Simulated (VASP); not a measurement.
A run of VASP 6.6.1 is set up as follows.

File INCAR:

```
PREC     = Accurate       # precision mode
ENCUT    = 500            # plane-wave cutoff, eV
EDIFF    = 1E-6           # SCF threshold, eV
ISMEAR   = 0              # smearing method
SIGMA    = 0.2            # smearing width, eV
LREAL    = False          # projectors in reciprocal space
LASPH    = True           # aspherical terms in the spheres
NELM     = 120            # most SCF steps
ALGO     = Normal         # electronic algorithm
ISIF     = 2              # what is computed and relaxed
LWAVE    = False          # write WAVECAR
LCHARG   = False          # write CHGCAR
GGA      = PE             # functional
NBANDS   = 33             # bands
GGA_COMPAT= False
```

File KPOINTS:

```
regular mesh
0
Gamma
  4 4 2
```

Contents of POSCAR:

```
ZrIn2Te2
1.0
    4.1118269354      0.0000000000      0.0000000000
   -2.0559134677      3.5609465820      0.0000000000
    0.0000000000      0.0000000000     10.1406723674
Zr In Te
1 2 2
Direct
    0.0000000000      0.0000000000      0.5908309446
    0.3333333333      0.6666666667      0.4050643428
    0.6666666667      0.3333333333      0.0026334112
    0.0000000000      0.0000000000      0.2362370285
    0.3333333333      0.6666666667      0.7652332928
```

Potentials or basis: VASP PAW PBE potentials, release 64 (Zr_sv, In_d, Te).

Run with:

```sh
$ cat potpaw_PBE.64/Zr_sv/POTCAR potpaw_PBE.64/In_d/POTCAR potpaw_PBE.64/Te/POTCAR > POTCAR
$ mpirun -np 1 vasp_std > vasp.out
```

Task: Estimate the band gap on the k mesh.

Result: Zero (bands 25 and 26 overlap by 0.19 eV).

Task: What does it give for the pressure?

Result: 0.2 GPa.

Task: Predict the largest force.

Result: 0.067 eV/Å.

Forces on the atoms (eV/Å):
```
Zr   0.000  0.000 -0.050
In   0.000  0.000 -0.010
In   0.000  0.000  0.014
Te   0.000  0.000 -0.021
Te   0.000  0.000  0.067
```

Caveat: the k points lie up to 0.44 Å⁻¹ apart; spin-orbit coupling is left out, which moves the levels of the heavy elements.

Time and hardware: the PBE single point behind this (5 atoms in its input) took 64 s on one MPI rank of Intel Xeon (Emerald Rapids). The host was shared, so the time is rough.
